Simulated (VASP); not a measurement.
# NiO in VASP: further runs, part 3 of 3

VASP 6.6.1.

## (5) Single point, PBE, collinear spin, ferromagnetic start

This run uses another cell than the first one, of 11.74 Å³/atom, 1.035 times its volume.

INCAR

```
SYSTEM = NiO
PREC = Accurate
ENCUT = 520
EDIFF = 1E-6
ISMEAR = 0
SIGMA = 0.1
LREAL = .False.
LASPH = .True.
NELM = 150
ALGO = Normal
ISIF = 2
LWAVE = .False.
LCHARG = .True.
ISPIN = 2
MAGMOM = 2 2 0 0
LORBIT = 11
LMAXMIX = 4
GGA = PE
LELF = .True.
LVHAR = .True.
NBANDS = 28
```

KPOINTS

```
Automatic mesh
0
Gamma
  4 6 6
  0 0 0
```

POSCAR

```
NiO
1.0
    4.9397455510      0.0000000000      0.0000000000
    0.0000000000      2.6429907451      0.0000000000
    0.0000000000      0.0000000000      3.5957545586
Ni O
2 2
Direct
    0.0000000000      0.0000000000      0.0000000000
    0.5000000000      0.0000000000      0.0000000000
    0.7500000000      0.5000000000      0.1726196112
    0.2500000000      0.5000000000      0.8273803888
```

Potentials or basis: VASP PAW PBE potentials, release 64 (Ni, O).

Started as:

```
> cat potpaw_PBE.64/Ni/POTCAR potpaw_PBE.64/O/POTCAR > POTCAR
> mpirun -np 1 vasp_std > vasp.out
```

OUTCAR:

```text
SYSTEM = NiO
   PREC = Accurate
   ENCUT = 520
   EDIFF = 1E-6
   ISMEAR = 0
   LREAL = .False.
   LASPH = .True.
   NELM = 150
   ISIF = 2
   ISPIN = 2
   LORBIT = 11
   GGA = PE

 ion  position               nearest neighbor table
   1  0.000  0.000  0.000-   3 1.91   4 1.91   3 1.91   4 1.91   2 2.47   2 2.47
   2  0.500  0.000  0.000-   3 1.91   4 1.91   3 1.91   4 1.91   1 2.47   1 2.47
   3  0.750  0.500  0.173-   1 1.91   2 1.91   1 1.91   2 1.91
   4  0.250  0.500  0.827-   1 1.91   2 1.91   1 1.91   2 1.91

  LATTYP: Found a simple orthorhombic cell.
 ALAT       =     2.6429907451
 B/A-ratio  =     1.3604870033
 C/A-ratio  =     1.8689984292

  Lattice vectors:

 A1 = (   0.0000000000,   2.6429907451,   0.0000000000)
 A2 = (   0.0000000000,   0.0000000000,   3.5957545586)
 A3 = (   4.9397455510,   0.0000000000,   0.0000000000)

Analysis of symmetry for initial positions (statically):
=====================================================================
 Subroutine PRICEL returns:
 Original cell was already a primitive cell.

 Routine SETGRP: Setting up the symmetry group for a
 simple orthorhombic supercell.

 Subroutine GETGRP returns: Found  8 space group operations
 (whereof  4 operations were pure point group operations)
 out of a pool of  8 trial point group operations.

The static configuration has the point symmetry C_2h.
 The point group associated with its full space group is D_2h.

Analysis of symmetry for dynamics (positions and initial velocities):
=====================================================================
 Subroutine PRICEL returns:
 Original cell was already a primitive cell.

 Routine SETGRP: Setting up the symmetry group for a
 simple orthorhombic supercell.

 Subroutine GETGRP returns: Found  8 space group operations
 (whereof  4 operations were pure point group operations)
 out of a pool of  8 trial point group operations.

The dynamic configuration has the point symmetry C_2h.
 The point group associated with its full space group is D_2h.

Analysis of structural, dynamic, and magnetic symmetry:
=====================================================================
 Subroutine PRICEL returns:
 Original cell was already a primitive cell.

 Routine SETGRP: Setting up the symmetry group for a
 simple orthorhombic supercell.

 Subroutine GETGRP returns: Found  8 space group operations
 (whereof  4 operations were pure point group operations)
 out of a pool of  8 trial point group operations.

The overall configuration has the point symmetry C_2h.
 The point group associated with its full space group is D_2h.

 Subroutine INISYM returns: Found  8 space group operations
 (whereof  4 operations are pure point group operations),
 and found     1 'primitive' translations

----------------------------------------------------------------------------------------

                                     Primitive cell

  volume of cell :      46.9451

  direct lattice vectors                    reciprocal lattice vectors
     4.939745551  0.000000000  0.000000000     0.202439577  0.000000000  0.000000000
     0.000000000  2.642990745  0.000000000     0.000000000  0.378359251  0.000000000
     0.000000000  0.000000000  3.595754559     0.000000000  0.000000000  0.278105745

  length of vectors
     4.939745551  2.642990745  3.595754559     0.202439577  0.378359251  0.278105745

  position of ions in fractional coordinates (direct lattice)
     0.000000000  0.000000000  0.000000000
     0.500000000  0.000000000  0.000000000
[... 80 lines left out ...]
   NELM   =    150;   NELMIN=  2; NELMDL= -5     # of ELM steps
   EDIFF  = 0.1E-05   stopping-criterion for ELM
   LREAL  =      F    real-space projection
   EDIFFG = 0.1E-04   stopping-criterion for IOM
   NSW    =      0    number of steps for IOM
   IBRION =     -1    ionic relax: 0-MD 1-quasi-New 2-CG
   NFREE  =      0    steps in history (QN), initial steepest desc. (CG)
   ISIF   =      2    stress and relaxation
   ISYM   =      2    0-nonsym 1-usesym 2-fastsym
   POTIM  = 0.5000    time-step for ionic-motion
   TEBEG  =    0.0;   TEEND  =   0.0 temperature during run
   PSTRESS=    0.0 pullay stress
   NELECT =      32.0000    total number of electrons
   NUPDOWN=      -1.0000    fix difference up-down
   EMIN   =  10.00;   EMAX   =-10.00  energy-range for DOS
   EFERMI =   0.00;   METHOD = LEGACY
   ISMEAR =     0;   SIGMA  =   0.10  broadening in eV -4-tet -1-fermi 0-gaus
   EFERMI_NEDOS =   21; number of points for ismear=-14 and -15
   IALGO  =     38    algorithm
   IMIX   =      4    mixing-type and parameters
     AMIX     =   0.40;   BMIX     =  1.00
     AMIX_MAG =   1.60;   BMIX_MAG =  1.00
  volume/ion in A,a.u.               =      11.74        79.20
  Fermi-wavevector in a.u.,A,eV,Ry     =   1.440770  2.722661 28.243232  2.075819
  Thomas-Fermi vector in A             =   2.559477
   LORBIT       =     11    0 simple, 1 ext, 2 COOP (PROOUT), +10 PAW based schemes
   GGA     = PE    functional components
   LHFCALC =     F    Hartree Fock is set to
   AEXX    =    0.0000 exact exchange contribution
   IVDW    =     0    specifies the selected vdW correction
   LEPSILON=     F    determine dielectric tensor
   LRPA    =     F    only Hartree local field effects (RPA)
 spin polarized calculation
 Gauss-broadening in eV      SIGMA  =   0.10
  energy-cutoff  :      520.00
  volume of cell :       46.95
 maximum number of plane-waves:      1284
 NGX is ok and might be reduce to    40
   NGX = 19   NGY =  9   NGZ = 13

 number of electron      31.9999982 magnetization       0.0005065

 Free energy of the ion-electron system (eV)
  ---------------------------------------------------
  ext. energy  EPLUGINS =         0.00000000
  ---------------------------------------------------
  free energy    TOTEN  =       -22.97457385 eV

  energy without entropy =      -22.96385996  energy(sigma->0) =      -22.96921690

 E-fermi :   4.5213     XC(G=0): -10.7979

 val. band max:        4.5083263823   @ k =   0.0000   0.0000   0.3333
 cond. band min:       4.5546173573   @ k =   0.2500   0.0000   0.3333
 fundamental gap:      0.0462909751
 Fermi energy:         4.5212509235

 spin component 1

 k-point     1 :       0.0000    0.0000    0.0000
  band No.  band energies     occupation
      1     -15.6093      1.00000
      2     -14.4640      1.00000
      3      -3.1710      1.00000
      4      -1.3868      1.00000
      5      -0.7040      1.00000
      6       0.9255      1.00000
[... 733 lines left out ...]
     27      21.2168      0.00000
     28      21.2168      0.00000

 [... further k-points ...]

 spin component 2

 k-point     1 :       0.0000    0.0000    0.0000
  band No.  band energies     occupation
      1     -15.6092      1.00000
      2     -14.4639      1.00000
      3      -3.1710      1.00000
      4      -1.3868      1.00000
      5      -0.7038      1.00000
      6       0.9256      1.00000
[... 733 lines left out ...]
     27      21.2169      0.00000
     28      21.2169      0.00000

 [... further k-points ...]
[... 5 lines left out ...]
  --------------------------------------------------------------------------------------
  -------------------------------------------------------------------------------------
  Total        0.2655759      0.2332631      0.0749640      0.0000000      0.0000000      0.0000000
  in kB        9.0637711      7.9609769      2.5584271      0.0000000      0.0000000      0.0000000
  external PRESSURE =       6.5277250 kB  Pullay stress =       0.0000000 kB

 VOLUME and BASIS-vectors are now :
 -----------------------------------------------------------------------------
  energy-cutoff  :      520.00
  volume of cell :       46.95
      direct lattice vectors                 reciprocal lattice vectors
     4.939745551  0.000000000  0.000000000     0.202439577  0.000000000  0.000000000
     0.000000000  2.642990745  0.000000000     0.000000000  0.378359251  0.000000000
     0.000000000  0.000000000  3.595754559     0.000000000  0.000000000  0.278105745

 POSITION                                       TOTAL-FORCE (eV/Angst)
 -----------------------------------------------------------------------------------
      0.00000      0.00000      0.00000         0.000000      0.000000      0.000000
      2.46987      0.00000      0.00000         0.000000      0.000000      0.000000
      3.70481      1.32150      0.62070         0.000000      0.000000      0.031918
      1.23494      1.32150      2.97506         0.000000      0.000000     -0.031918
 -----------------------------------------------------------------------------------
    total drift:                                0.000000      0.000000     -0.000000

  FREE ENERGIE OF THE ION-ELECTRON SYSTEM (eV)
  ---------------------------------------------------
  free  energy   TOTEN  =       -22.9745738489 eV

  energy  without entropy=      -22.9638599610  energy(sigma->0) =      -22.96921690

 total charge

# of ion       s       p       d       tot
------------------------------------------
    1        0.417   0.506   8.379   9.302
    2        0.417   0.506   8.379   9.302
    3        1.567   3.397   0.000   4.964
    4        1.567   3.397   0.000   4.964
--------------------------------------------------
tot          3.967   7.806  16.759  28.532

 magnetization (x)

# of ion       s       p       d       tot
------------------------------------------
    1        0.000   0.000   0.000   0.000
    2        0.000   0.000   0.000   0.000
    3       -0.000   0.000   0.000   0.000
    4       -0.000   0.000   0.000   0.000
--------------------------------------------------
tot          0.000   0.000   0.000   0.000
```

OSZICAR:

```text
N       E                     dE             d eps       ncg     rms          rms(c)
DAV:   1     0.273179025686E+03    0.27318E+03   -0.14880E+04  5464   0.141E+03
DAV:   2     0.181141726597E+01   -0.27137E+03   -0.23868E+03  5528   0.329E+02
DAV:   3    -0.277577559264E+02   -0.29569E+02   -0.28297E+02  6180   0.120E+02
DAV:   4    -0.283872186856E+02   -0.62946E+00   -0.62740E+00  6036   0.179E+01
DAV:   5    -0.284008908092E+02   -0.13672E-01   -0.13670E-01  6748   0.256E+00    0.257E+01
DAV:   6    -0.277723975209E+02    0.62849E+00   -0.30477E+01  7020   0.991E+01    0.315E+01
DAV:   7    -0.228276550771E+02    0.49447E+01   -0.11142E+01  6400   0.813E+01    0.925E+00
DAV:   8    -0.229542197934E+02   -0.12656E+00   -0.19586E+00  6468   0.131E+01    0.454E+00
DAV:   9    -0.229640742246E+02   -0.98544E-02   -0.11601E-01  6376   0.486E+00    0.167E+00
DAV:  10    -0.229710761862E+02   -0.70020E-02   -0.14015E-02  7320   0.180E+00    0.610E-01
DAV:  11    -0.229733054590E+02   -0.22293E-02   -0.30447E-03  7480   0.666E-01    0.276E-01
DAV:  12    -0.229740045364E+02   -0.69908E-03   -0.62726E-04  7044   0.461E-01    0.181E-01
DAV:  13    -0.229744464175E+02   -0.44188E-03   -0.41579E-04  7364   0.312E-01    0.516E-02
DAV:  14    -0.229745511814E+02   -0.10476E-03   -0.93842E-05  6856   0.115E-01    0.213E-02
DAV:  15    -0.229745693006E+02   -0.18119E-04   -0.10478E-05  6964   0.510E-02    0.943E-03
DAV:  16    -0.229745730025E+02   -0.37018E-05   -0.28630E-06  5592   0.218E-02    0.413E-03
DAV:  17    -0.229745738489E+02   -0.84645E-06   -0.70206E-07  4128   0.989E-03
   1 F= -.22974574E+02 E0= -.22969217E+02  d E =-.107139E-01  mag=     0.0003
```

stdout:

```text
POSCAR found type information on POSCAR NiO
 POSCAR found :  2 types and       4 ions
 scaLAPACK will be used
 LDA part: xc-table for (Slater+PW92), standard interpolation
 POSCAR, INCAR and KPOINTS ok, starting setup
 FFT: planning ... GRIDC
 FFT: planning ... GRID_SOFT
 FFT: planning ... GRID
 WAVECAR not read
 entering main loop
```

It took 3.1 min on 1 thread of AMD EPYC 7R13 (Zen 3), shared host; peak memory 0.2 GiB.

Results:

```yaml
Free_energy: -22.9746 eV
Pressure: 0.7 GPa
Largest_force: 0.032 eV/Å
Band_gap_on_the_k_mesh: zero (filled and empty bands overlap)
Net_moment: 0.00 μB per cell
Valence_electrons_inside_the_program's_atomic_spheres: Ni 9.30; O 4.96
```

Forces on the atoms (eV/Å):
```
Ni   0.000  0.000  0.000
Ni   0.000  0.000  0.000
O    0.000  0.000  0.032
O    0.000  0.000 -0.032
```

Levels at points of the mesh, in eV from the Fermi level:
Spin up:
```csv
k point,band 13,band 14,band 15,band 16,band 17,band 18,band 19,band 20
"(0.00, 0.00, 0.00)",-0.98,-0.97,-0.67,0.11,0.21,2.28,2.67,4.81
"(0.50, 0.00, 0.00)",-0.83,-0.83,-0.24,-0.24,0.79,0.79,4.56,4.56
"(0.00, 0.50, 0.00)",-1.02,-0.73,-0.65,-0.46,0.81,2.21,7.11,7.99
"(0.50, 0.50, 0.00)",-0.75,-0.75,-0.63,-0.63,1.06,1.06,7.15,7.15
"(0.00, 0.00, 0.50)",-1.03,-0.70,-0.62,-0.03,0.34,2.28,5.03,5.43
"(0.50, 0.00, 0.50)",-0.79,-0.79,-0.31,-0.31,0.81,0.81,5.88,5.88
"(0.00, 0.50, 0.50)",-0.83,-0.53,-0.46,-0.36,0.80,2.15,4.61,8.97
"(0.50, 0.50, 0.50)",-0.63,-0.63,-0.39,-0.39,1.21,1.21,5.60,5.60
```
Spin down:
| k point | band 13 | band 14 | band 15 | band 16 | band 17 | band 18 | band 19 | band 20 |
| --- | --- | --- | --- | --- | --- | --- | --- | --- |
| (0.00, 0.00, 0.00) | -0.98 | -0.97 | -0.67 | 0.11 | 0.21 | 2.28 | 2.67 | 4.81 |
| (0.50, 0.00, 0.00) | -0.83 | -0.83 | -0.24 | -0.24 | 0.79 | 0.79 | 4.56 | 4.56 |
| (0.00, 0.50, 0.00) | -1.02 | -0.73 | -0.65 | -0.46 | 0.81 | 2.21 | 7.11 | 7.99 |
| (0.50, 0.50, 0.00) | -0.75 | -0.75 | -0.63 | -0.63 | 1.06 | 1.06 | 7.15 | 7.15 |
| (0.00, 0.00, 0.50) | -1.03 | -0.70 | -0.62 | -0.03 | 0.35 | 2.28 | 5.03 | 5.43 |
| (0.50, 0.00, 0.50) | -0.79 | -0.79 | -0.31 | -0.31 | 0.81 | 0.81 | 5.88 | 5.88 |
| (0.00, 0.50, 0.50) | -0.83 | -0.53 | -0.46 | -0.36 | 0.80 | 2.15 | 4.61 | 8.97 |
| (0.50, 0.50, 0.50) | -0.63 | -0.63 | -0.39 | -0.39 | 1.21 | 1.21 | 5.60 | 5.60 |

Caveat: the k points lie up to 0.40 Å⁻¹ apart; the starting moments collapsed, and a magnetic state may lie lower; semilocal functionals often make such compounds metallic where correlation or magnetic order opens a gap, which also shifts bond lengths.

## (6) The runs side by side

```csv
task,cell,cutoff (eV),gap on the mesh (eV),pressure (GPa),largest force (eV/Å)
single point,"a = 3.425, b = 2.646, c = 5.004 Å, angles 90.0, 90.6, 90.0°, 4 atoms",520,none,0.7,0.07
single point,"a = 3.596, b = 2.643, c = 4.940 Å, angles 90.0, 90.2, 90.0°, 4 atoms",520,none,0.6,0.03
relaxation of cell and atoms,"relaxed from a = 3.425, b = 2.646, c = 5.004 Å, angles 90.0, 90.6, 90.0°, 4 atoms",600,none,0.4,0.01
```

Alike in all rows: level PBE; potentials or basis VASP PAW PBE potentials, release 64 (Ni, O); no spin polarisation; k mesh 6 × 6 × 4; smearing gaussian 0.1 eV.

Caveats: all runs use coarse meshes; the run has no spin polarisation; semilocal functionals often make such compounds metallic where correlation or magnetic order opens a gap, which also shifts bond lengths.

Absolute energies hang on the potentials; compare differences alone.
